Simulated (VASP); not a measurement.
A run of VASP 6.6.1 is set up as follows.

File INCAR:

```
PREC = Accurate ; ENCUT = 500
EDIFF = 1E-6 ; ISMEAR = 0
SIGMA = 0.1 ; LREAL = False
LASPH = True ; NELM = 200
ALGO = Normal ; ISIF = 2
LWAVE = False ; LCHARG = False
GGA = PE ; NBANDS = 33
GGA_COMPAT = False ; LMAXMIX = 6
```

Contents of KPOINTS:

```
regular mesh
0
Gamma
  8 8 4
```

POSCAR

```
CsNdBr4
1.0
    5.7609977766      0.0000000000      0.0000000000
    0.0000000000      5.7609977766      0.0000000000
    0.0000000000      0.0000000000     10.6918088342
Cs Nd Br
1 1 4
Direct
    0.0000000000      0.0000000000      0.0000000000
    0.5000000000      0.5000000000      0.5000000000
    0.0000000000      0.0000000000      0.6593065419
    0.0000000000      0.0000000000      0.3406934581
    0.5000000000      0.0000000000      0.0000000000
    0.0000000000      0.5000000000      0.0000000000
```

Potentials or basis: VASP PAW PBE potentials, release 64 (Cs_sv, Nd_3, Br), 4f in core.

Command:

```sh
$ cat potpaw_PBE.64/Cs_sv/POTCAR potpaw_PBE.64/Nd_3/POTCAR potpaw_PBE.64/Br/POTCAR > POTCAR
$ mpirun -np 1 vasp_std > vasp.out
```

(1) What does it give for the band gap on the k mesh?

(2) Predict the pressure.

Answers

(1) zero (bands 24 and 25 overlap by 0.02 eV).

(2) 0.1 GPa.

Caveat: spin-orbit coupling is left out, which moves the levels of the heavy elements; the 4f electrons are frozen in the core, so they carry no moment and show no levels; the run has no spin polarisation.

Time and hardware: the PBE single point behind this (6 atoms in its input) took 11 min of wall time on one MPI rank of Intel Xeon 6975P-C (Granite Rapids). The host was shared with other jobs.
